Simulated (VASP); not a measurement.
Crystal: Ag2PdS2.

```
CELL_PARAMETERS angstrom
4.17055 0.00000 0.00000
-2.08527 3.61180 0.00000
0.00000 0.00000 6.85530
ATOMIC_POSITIONS crystal
Ag 0.33333 0.66667 0.63811
Ag 0.66667 0.33333 0.36189
Pd 0.00000 0.00000 0.00000
S 0.66667 0.33333 0.75947
S 0.33333 0.66667 0.24053
```

The cell was generated, and may not be a known phase.

- Program: VASP 6.6.1
- Task: relaxation of cell and atoms
- Functional: PBE
- Potentials or basis: VASP PAW PBE potentials, release 64 (Ag, Pd, S)
- Cutoff: 500 eV
- k mesh: 3 × 3 × 2
- Occupations: gaussian, width 0.15 eV
- Spin: no spin polarisation

At the start: pressure -4.5 GPa; volume 20.65 Å³/atom.

Task: How do energy, volume and symmetry change on relaxing?

Result: Over 29 steps the energy falls by 275.6 meV/atom and the volume is 18.37 Å³/atom (-11.0 %); space group P-3m1 (No. 164, to 0.1 Å) before and after.

Step by step:
```tsv
step	energy change (eV)	largest force (eV/Å)	pressure (GPa)	volume (Å³)
1	0.0000	1.1938	-4.54	103.26
2	-0.3021	1.5515	-0.04	94.75
3	-0.3655	1.7946	5.01	88.87
4	-0.5368	1.6442	5.34	87.64
5	-0.8383	0.7753	8.06	83.98
6	-1.0311	0.4233	0.80	89.49
7	-1.0395	0.3421	-0.82	91.08
8	-1.0541	0.2675	-0.67	90.91
9	-1.0837	0.1342	-0.08	90.40
10	-1.0643	0.5754	1.70	89.33
11	-1.0898	0.1567	0.39	90.07
12	-1.1026	0.1524	-0.03	90.60
13	-1.1290	0.1317	-1.09	92.09
14	-1.1442	0.2816	-2.70	94.70
15	-1.1477	0.2939	-2.65	94.67
16	-1.1578	0.3319	-2.49	94.59
17	-1.1761	0.4172	-2.12	94.37
18	-1.2018	0.6358	-1.26	93.71
19	-1.1897	1.3692	1.50	91.53
20	-1.2110	0.8334	-0.61	93.19
21	-1.2153	1.0861	0.34	92.43
22	-1.2398	1.1045	0.33	92.37
23	-1.2449	1.1197	0.43	92.22
24	-1.2855	0.8975	-0.05	92.45
25	-1.3563	0.3391	-1.17	93.16
26	-1.3304	0.3490	-2.21	94.58
27	-1.3675	0.0961	-1.78	93.75
28	-1.3682	0.1051	-1.68	93.64
29	-1.3780	0.0734	0.14	91.87
```

Final structure:
```cif
data_structure
_symmetry_space_group_name_H-M 'P 1'
_symmetry_Int_Tables_number 1
_cell_length_a 3.4821
_cell_length_b 3.4821
_cell_length_c 8.7490
_cell_angle_alpha 90.000
_cell_angle_beta 90.000
_cell_angle_gamma 120.000
_cell_volume 91.87
loop_
_atom_site_label
_atom_site_type_symbol
_atom_site_fract_x
_atom_site_fract_y
_atom_site_fract_z
_atom_site_occupancy
Ag1 Ag 0.33333 0.66667 0.61382 1
Ag2 Ag 0.66667 0.33333 0.38618 1
Pd1 Pd 0.00000 0.00000 0.00000 1
S1 S 0.66667 0.33333 0.84475 1
S2 S 0.33333 0.66667 0.15525 1
```

Caveat: the k points lie up to 0.69 Å⁻¹ apart in the final cell; a cell axis changed by over 15 % at a fixed basis, so the end point is rough; the relaxation stopped at a loose force limit of 0.08 eV/Å, so its end isn't a converged minimum.

The PBE cell relaxation behind this (5 atoms in its input) took 8.4 min on one MPI rank of Intel Xeon 8481C. Command: `mpirun -np 1 vasp_std > vasp.out`. The host was shared with other jobs.
